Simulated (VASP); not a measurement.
Set up this calculation in VASP 6.6.1, as the native input.

```yaml
Task: single point
Functional: PBEsol
Dispersion: D4
Potentials_or_basis: VASP PAW PBE potentials, release 64 (Se, W_sv, S, Ti_sv)
Cutoff: 400 eV
k_mesh: 12 × 12 × 1
Occupations: gaussian, width 0.04 eV
Spin: no spin polarisation
Dipole_correction: yes
Further_INCAR_settings: ALGO = Normal; EDIFF = 1e-06; NBANDS = 34; NELMDL = -8
```

The structure of TiWSe2S2 (an interface model) lies in POSCAR:

```
TiWSe2S2
1.0
    3.2936230751      0.0000000000      0.0000000000
   -1.6468115375      2.8523612536      0.0000000000
    0.0000000000      0.0000000000     24.4200000000
Se W S Ti
2 1 2 1
Direct
    0.6666666667      0.3333333333      0.3163962708
    0.6666666667      0.3333333333      0.4524574170
    0.3333333333      0.6666666667      0.3844144584
    0.3333333333      0.6666666667      0.5666415432
    0.6666666667      0.3333333333      0.6849706580
    0.0000000000      0.0000000000      0.6258321833
```

The input as run:

INCAR

```
PREC = Accurate
ENCUT = 400
EDIFF = 1E-6
ISMEAR = 0
SIGMA = 0.04
LREAL = F
LASPH = T
NELM = 120
ALGO = Normal
ISIF = 2
LWAVE = F
LCHARG = F
LDIPOL = T
IDIPOL = 3
DIPOL = 0.5 0.5 0.505
GGA = PS
IVDW = 13
NBANDS = 34
GGA_COMPAT = F
NELMDL = -8
```

KPOINTS

```
Automatic mesh
0
Gamma
  12 12 1
```

Potentials or basis: VASP PAW PBE potentials, release 64 (Se, W_sv, S, Ti_sv).

Run with:

```bash
$ cat potpaw_PBE.64/Se/POTCAR potpaw_PBE.64/W_sv/POTCAR potpaw_PBE.64/S/POTCAR potpaw_PBE.64/Ti_sv/POTCAR > POTCAR
$ mpirun -np 1 vasp_std > vasp.out
```

Results of the run:

| Item | Value |
| --- | --- |
| Largest force | 0.059 eV/Å |
| Band gap on the k mesh | zero (bands 25 and 26 overlap by 0.35 eV) |
| Dispersion energy per atom | -0.195 eV |

Caveat: the PAW data sets were made with another functional, which shifts forces and pressure a little; spin-orbit coupling is left out, which moves the levels of the heavy elements.

Run time: 4.4 min on 1 thread of Intel(R) Xeon(R) Processor (Emerald Rapids) (shared host), peak memory 0.35 GiB.
